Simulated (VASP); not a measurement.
Input of a VASP 6.6.1 run:

File INCAR:

```
ALGO     = Normal         # electronic algorithm
EDIFF    = 1E-6           # SCF threshold, eV
ENCUT    = 600            # plane-wave cutoff, eV
GGA      = PE             # functional
GGA_COMPAT= False        
ISIF     = 2              # what is computed and relaxed
ISMEAR   = -1             # smearing method
LASPH    = True           # aspherical terms in the spheres
LCHARG   = True           # write CHGCAR
LELF     = True           # ELF
LREAL    = False          # projectors in reciprocal space
LVHAR    = True         
LWAVE    = False          # write WAVECAR
NBANDS   = 26             # bands
NELM     = 120            # most SCF steps
PREC     = Accurate       # precision mode
SIGMA    = 0.02           # smearing width, eV
```

KPOINTS

```
k-points
0
Gamma
  3 3 3
```

The input POSCAR:

```
ZnSnN2
1.0
    3.3884683693      0.0000000000      0.0000000000
   -1.6942341847      2.9344996877      0.0000000000
    0.0000000000      0.0000000000      5.4645745202
Zn Sn N
1 1 2
Direct
    0.3333333333      0.6666666667     -0.0157691458
    0.6666666667      0.3333333333      0.5141018759
    0.3333333333      0.6666666667      0.3685336929
    0.6666666667      0.3333333333      0.8831335770
```

Potentials or basis: VASP PAW PBE potentials, release 64 (Zn, Sn_d, N).

The run is started by

```sh
$ cat potpaw_PBE.64/Zn/POTCAR potpaw_PBE.64/Sn_d/POTCAR potpaw_PBE.64/N/POTCAR > POTCAR
$ mpirun -np 1 vasp_std > vasp.out
```

Problem. Estimate the largest force.

Solution. 0.316 eV/Å.

Problem. What does it give for the band gap on the k mesh?

Solution. Zero (filled and empty bands touch).

Problem. Predict the pressure.

Solution. 5.7 GPa.

Stress tensor (GPa, compression positive):
```
5.99 0.00 0.00
0.00 5.99 0.00
0.00 0.00 5.23
```

Caveat: the k points lie up to 0.71 Å⁻¹ apart; semilocal functionals underestimate gaps, and a narrow one can read as zero; spin-orbit coupling is left out, which moves the levels of the heavy elements.

Time and hardware: the PBE single point behind this (4 atoms in its input) took 18 s of wall time on one MPI rank of Intel Xeon (Emerald Rapids). The host was shared, so the time is rough.
